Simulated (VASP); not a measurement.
# DyGaH4 (F-43m) in VASP: single point with PBE

Aim: the single point of DyGaH4 with PBE.

Program: VASP 6.6.1. These are calculated values, not measurements. Logs are shortened: lines on timing, memory, paths and dates and some standing lists are left out, and cuts for length are marked.

**1. The cell of the first run**

The structure is cubic, space group F-43m (No. 216). The conventional cell has a = 6.242 Å, b = 6.242 Å, c = 6.242 Å, α = 90.00°, β = 90.00°, γ = 90.00°. Dy (site symmetry -43m) has 12 H at 2.58 Å and 4 Ga at 2.70 Å within 3.4 Å. Within 3.4 Å of Ga (site symmetry -43m) lie 12 H at 2.60 Å and 4 Dy at 2.70 Å. H (site symmetry 3m) has 6 H at 2.12 to 2.29 Å and 3 Dy at 2.58 Å and 3 Ga at 2.60 Å within 2.8 Å.

The cell was generated, and may not be a known phase.

**2. Single point, PBE**

INCAR

```
ALGO = All
EDIFF = 1E-6
ENCUT = 690
GGA = PE
GGA_COMPAT = False
ISEARCH = 1
ISIF = 2
ISMEAR = 0
KPAR = 4
LASPH = True
LCHARG = False
LMAXMIX = 6
LREAL = False
LWAVE = False
NBANDS = 28
NELM = 300
PREC = Accurate
SIGMA = 0.1
```

KPOINTS

```
k-points
0
Gamma
  10 10 10
```

POSCAR

```
DyGaH4
1.0
    0.0000000000      3.1209386908      3.1209386908
    3.1209386908      0.0000000000      3.1209386908
    3.1209386908      3.1209386908      0.0000000000
Dy Ga H
1 1 4
Direct
    0.5000000000      0.5000000000      0.5000000000
    0.2500000000      0.2500000000      0.2500000000
    0.8700627282      0.8700627282      0.8700627282
    0.8700627282      0.3898118153      0.8700627282
    0.3898118153      0.8700627282      0.8700627282
    0.8700627282      0.8700627282      0.3898118153
```

Potentials or basis: VASP PAW PBE potentials, release 64 (Dy, Ga_d, H).

Command:

```sh
$ cat potpaw_PBE.64/Dy/POTCAR potpaw_PBE.64/Ga_d/POTCAR potpaw_PBE.64/H/POTCAR > POTCAR
$ mpirun -np 4 vasp_std > vasp.out
```

OUTCAR:

```text
EDIFF = 1E-6
   ENCUT = 690
   GGA = PE
   ISIF = 2
   ISMEAR = 0
   LASPH = True
   LREAL = False
   NELM = 300
   PREC = Accurate

 ion  position               nearest neighbor table
   1  0.500  0.500  0.500-   2 2.70   2 2.70   2 2.70   2 2.70
   2  0.250  0.250  0.250-   1 2.70   1 2.70   1 2.70   1 2.70
   3  0.870  0.870  0.870-
   4  0.870  0.390  0.870-
   5  0.390  0.870  0.870-
   6  0.870  0.870  0.390-

  LATTYP: Found a face centered cubic cell.
 ALAT       =     6.2418773816

  Lattice vectors:

 A1 = (   0.0000000000,   3.1209386908,   3.1209386908)
 A2 = (   3.1209386908,   0.0000000000,   3.1209386908)
 A3 = (   3.1209386908,   3.1209386908,   0.0000000000)

Analysis of symmetry for initial positions (statically):
=====================================================================
 Subroutine PRICEL returns:
 Original cell was already a primitive cell.

 Routine SETGRP: Setting up the symmetry group for a
 face centered cubic supercell.

 Subroutine GETGRP returns: Found 24 space group operations
 (whereof 24 operations were pure point group operations)
 out of a pool of 48 trial point group operations.

The static configuration has the point symmetry T_d .

Analysis of symmetry for dynamics (positions and initial velocities):
=====================================================================
 Subroutine PRICEL returns:
 Original cell was already a primitive cell.

 Routine SETGRP: Setting up the symmetry group for a
 face centered cubic supercell.

 Subroutine GETGRP returns: Found 24 space group operations
 (whereof 24 operations were pure point group operations)
 out of a pool of 48 trial point group operations.

The dynamic configuration has the point symmetry T_d .

 Subroutine INISYM returns: Found 24 space group operations
 (whereof 24 operations are pure point group operations),
 and found     1 'primitive' translations

----------------------------------------------------------------------------------------

                                     Primitive cell

  volume of cell :      60.7975

  direct lattice vectors                    reciprocal lattice vectors
     0.000000000  3.120938691  3.120938691    -0.160208210  0.160208210  0.160208210
     3.120938691  0.000000000  3.120938691     0.160208210 -0.160208210  0.160208210
     3.120938691  3.120938691  0.000000000     0.160208210  0.160208210 -0.160208210

  length of vectors
     4.413673824  4.413673824  4.413673824     0.277488759  0.277488759  0.277488759

  position of ions in fractional coordinates (direct lattice)
     0.500000000  0.500000000  0.500000000
     0.250000000  0.250000000  0.250000000
     0.870062728  0.870062728  0.870062728
     0.870062728  0.389811815  0.870062728
     0.389811815  0.870062728  0.870062728
     0.870062728  0.870062728  0.389811815

  ion indices of the primitive-cell ions
   primitive index   ion index
                 1           1
                 2           2
                 3           3
                 4           4
                 5           5
                 6           6

----------------------------------------------------------------------------------------

 KPOINTS: k-points

Automatic generation of k-mesh.
 Grid dimensions read from file:
 generate k-points for:   10   10   10

 Generating k-lattice:

  Cartesian coordinates                     Fractional coordinates (reciprocal lattice)
    -0.016020821  0.016020821  0.016020821     0.100000000  0.000000000  0.000000000
     0.016020821 -0.016020821  0.016020821     0.000000000  0.100000000  0.000000000
     0.016020821  0.016020821 -0.016020821     0.000000000  0.000000000  0.100000000

  Length of vectors
     0.027748876  0.027748876  0.027748876

  Shift w.r.t. Gamma in fractional coordinates (k-lattice)
     0.000000000  0.000000000  0.000000000

 Subroutine IBZKPT returns following result:
 ===========================================

 Found     47 irreducible k-points:

 Following reciprocal coordinates:
            Coordinates               Weight
  0.000000  0.000000  0.000000      1.000000
  0.100000  0.000000  0.000000      8.000000
  0.200000  0.000000  0.000000      8.000000
  0.300000  0.000000  0.000000      8.000000
  0.400000  0.000000  0.000000      8.000000
  0.500000  0.000000  0.000000      4.000000
[... 16 lines left out ...]
  0.300000  0.300000  0.000000      6.000000
  0.400000  0.300000  0.000000     24.000000
 [... further k-points ...]
   k-points           NKPTS =     47   k-points in BZ     NKDIM =     47   number of bands    NBANDS=     28
   number of dos      NEDOS =    301   number of ions     NIONS =      6
   total plane-waves  NPLWV =  64000
   dimension x,y,z NGX =    40 NGY =   40 NGZ =   40
   dimension x,y,z NGXF=    80 NGYF=   80 NGZF=   80
   ions per type =               1   1   4
   NGX,Y,Z   is equivalent  to a cutoff of  15.07, 15.07, 15.07 a.u.
   NGXF,Y,Z  is equivalent  to a cutoff of  30.13, 30.13, 30.13 a.u.
 SYSTEM =  unknown system
   PREC   = accura    normal or accurate (medium, high low for compatibility)
   ISTART =      0    job   : 0-new  1-cont  2-samecut
   ICHARG =      2    charge: 1-file 2-atom 10-const
   ISPIN  =      1    spin polarized calculation?
   LNONCOLLINEAR =      F non collinear calculations
   LSORBIT =      F    spin-orbit coupling
   LASPH  =      T    aspherical Exc in radial PAW
   ENCUT  =  690.0 eV  50.71 Ry    7.12 a.u.   9.45  9.45  9.45*2*pi/ulx,y,z
   NELM   =    300;   NELMIN=  2; NELMDL= -5     # of ELM steps
   EDIFF  = 0.1E-05   stopping-criterion for ELM
   LREAL  =      F    real-space projection
   EDIFFG = 0.1E-04   stopping-criterion for IOM
   NSW    =      0    number of steps for IOM
   IBRION =     -1    ionic relax: 0-MD 1-quasi-New 2-CG
   NFREE  =      0    steps in history (QN), initial steepest desc. (CG)
   ISIF   =      2    stress and relaxation
   ISYM   =      2    0-nonsym 1-usesym 2-fastsym
   POTIM  = 0.5000    time-step for ionic-motion
   TEBEG  =    0.0;   TEEND  =   0.0 temperature during run
   PSTRESS=    0.0 pullay stress
   NELECT =      37.0000    total number of electrons
   NUPDOWN=      -1.0000    fix difference up-down
   EMIN   =  10.00;   EMAX   =-10.00  energy-range for DOS
   EFERMI =   0.00;   METHOD = LEGACY
   ISMEAR =     0;   SIGMA  =   0.10  broadening in eV -4-tet -1-fermi 0-gaus
   EFERMI_NEDOS =   21; number of points for ismear=-14 and -15
   IALGO  =     58    algorithm
   IMIX   =      4    mixing-type and parameters
     AMIX     =   0.40;   BMIX     =  1.00
     AMIX_MAG =   1.60;   BMIX_MAG =  1.00
  volume/ion in A,a.u.               =      10.13        68.38
  Fermi-wavevector in a.u.,A,eV,Ry     =   1.387331  2.621676 26.186970  1.924688
  Thomas-Fermi vector in A             =   2.511562
   LORBIT       =      0    0 simple, 1 ext, 2 COOP (PROOUT), +10 PAW based schemes
   GGA     = PE    functional components
   LHFCALC =     F    Hartree Fock is set to
   AEXX    =    0.0000 exact exchange contribution
   IVDW    =     0    specifies the selected vdW correction
   LEPSILON=     F    determine dielectric tensor
   LRPA    =     F    only Hartree local field effects (RPA)
 non-spin polarized calculation
 Gauss-broadening in eV      SIGMA  =   0.10
  energy-cutoff  :      690.00
  volume of cell :       60.80
 maximum number of plane-waves:      2533
 NGX is ok and might be reduce to    40

 number of electron      36.9999997 magnetization

 Free energy of the ion-electron system (eV)
  ---------------------------------------------------
  ext. energy  EPLUGINS =         0.00000000
  ---------------------------------------------------
  free energy    TOTEN  =       -18.46149714 eV

  energy without entropy =      -18.31710245  energy(sigma->0) =      -18.38929980

 E-fermi :   2.5347     XC(G=0): -10.6905

 val. band max:        2.5268330594   @ k =  -0.1000   0.1000   0.0000
 cond. band min:       2.5304821792   @ k =   0.0000   0.0000   0.0000
 fundamental gap:      0.0036491198
 Fermi energy:         2.5346616284

 k-point     1 :       0.0000    0.0000    0.0000
  band No.  band energies     occupation
      1     -42.1608      2.00000
      2     -18.4254      2.00000
      3     -18.4254      2.00000
      4     -18.4254      2.00000
      5     -12.2956      2.00000
      6     -12.2956      2.00000
[... 20 lines left out ...]
     27      10.4247      0.00000
     28      12.5629      0.00000

 k-point     2 :       0.1000    0.0000    0.0000
  band No.  band energies     occupation
      1     -42.1604      2.00000
      2     -18.4394      2.00000
      3     -18.4267      2.00000
      4     -18.4267      2.00000
      5     -12.2968      2.00000
      6     -12.2968      2.00000
[... 20 lines left out ...]
     27      10.6597      0.00000
     28      11.4052      0.00000

 k-point     3 :       0.2000    0.0000    0.0000
  band No.  band energies     occupation
      1     -42.1593      2.00000
      2     -18.4755      2.00000
      3     -18.4302      2.00000
      4     -18.4301      2.00000
      5     -12.2991      2.00000
      6     -12.2991      2.00000
[... 20 lines left out ...]
     27       9.2335      0.00000
     28      10.8393      0.00000

 k-point     4 :       0.3000    0.0000    0.0000
  band No.  band energies     occupation
      1     -42.1580      2.00000
      2     -18.5192      2.00000
      3     -18.4344      2.00000
      4     -18.4344      2.00000
      5     -12.3068      2.00000
      6     -12.3001      2.00000
[... 578 lines left out ...]
     27       9.2803      0.00000
     28       9.5168      0.00000

 k-point    23 :       0.3000    0.3000    0.0000
  band No.  band energies     occupation
      1     -42.1571      2.00000
      2     -18.5184      2.00000
      3     -18.4523      2.00000
      4     -18.4523      2.00000
      5     -12.3215      2.00000
      6     -12.2901      2.00000
[... 20 lines left out ...]
     27       9.1346      0.00000
     28       9.4905      0.00000

 k-point    24 :       0.4000    0.3000    0.0000
  band No.  band energies     occupation
      1     -42.1562      2.00000
      2     -18.5367      2.00000
      3     -18.4616      2.00000
      4     -18.4567      2.00000
      5     -12.3245      2.00000
      6     -12.3001      2.00000
[... 20 lines left out ...]
     27       9.2615      0.00000
     28       9.3942      0.00000

 [... further k-points ...]

------------------------ aborting loop because EDIFF is reached ----------------------------------------

  FORCE on cell =-STRESS in cart. coord.  units (eV):
  Direction    XX          YY          ZZ          XY          YZ          ZX
  --------------------------------------------------------------------------------------
  -------------------------------------------------------------------------------------
  Total       -1.5055567     -1.5055567     -1.5055567     -0.0000000      0.0000000      0.0000000
  in kB      -39.6754617    -39.6754617    -39.6754617     -0.0000000      0.0000000      0.0000000
  external PRESSURE =     -39.6754617 kB  Pullay stress =       0.0000000 kB

 VOLUME and BASIS-vectors are now :
 -----------------------------------------------------------------------------
  energy-cutoff  :      690.00
  volume of cell :       60.80
      direct lattice vectors                 reciprocal lattice vectors
     0.000000000  3.120938691  3.120938691    -0.160208210  0.160208210  0.160208210
     3.120938691  0.000000000  3.120938691     0.160208210 -0.160208210  0.160208210
     3.120938691  3.120938691  0.000000000     0.160208210  0.160208210 -0.160208210

 POSITION                                       TOTAL-FORCE (eV/Angst)
 -----------------------------------------------------------------------------------
      3.12094      3.12094      3.12094        -0.000000     -0.000000     -0.000000
      1.56047      1.56047      1.56047        -0.000000     -0.000000     -0.000000
      5.43082      5.43082      5.43082        -0.029205     -0.029205     -0.029205
      3.93199      5.43082      3.93199         0.029205     -0.029205      0.029205
      5.43082      3.93199      3.93199        -0.029205      0.029205      0.029205
      3.93199      3.93199      5.43082         0.029205      0.029205     -0.029205
 -----------------------------------------------------------------------------------
    total drift:                                0.000000      0.000000      0.000000

  FREE ENERGIE OF THE ION-ELECTRON SYSTEM (eV)
  ---------------------------------------------------
  free  energy   TOTEN  =       -18.4614971421 eV

  energy  without entropy=      -18.3171022098  energy(sigma->0) =      -18.38929968
```

Run time: 82 s. Hardware: 4 MPI ranks of AMD EPYC 9R45 (Zen 5), shared host; peak memory 0.42 GiB.

Results:

```yaml
Free_energy: -18.4615 eV
Pressure: -4.0 GPa
Largest_force: 0.051 eV/Å
Band_gap_on_the_k_mesh: zero (an odd number of electrons rules out a gap without spin polarisation)
```

Forces on the atoms (eV/Å):
```
Dy   0.000  0.000  0.000
Ga   0.000  0.000  0.000
H   -0.029 -0.029 -0.029
H    0.029 -0.029  0.029
H   -0.029  0.029  0.029
H    0.029  0.029 -0.029
```

Caveat: the cell stands under tension; spin-orbit coupling is left out, which moves the levels of the heavy elements; an odd number of electrons without spin polarisation forces a metal; a magnetic or distorted state may lie lower; semilocal functionals describe open f shells poorly, which spoils levels, moments and volumes.
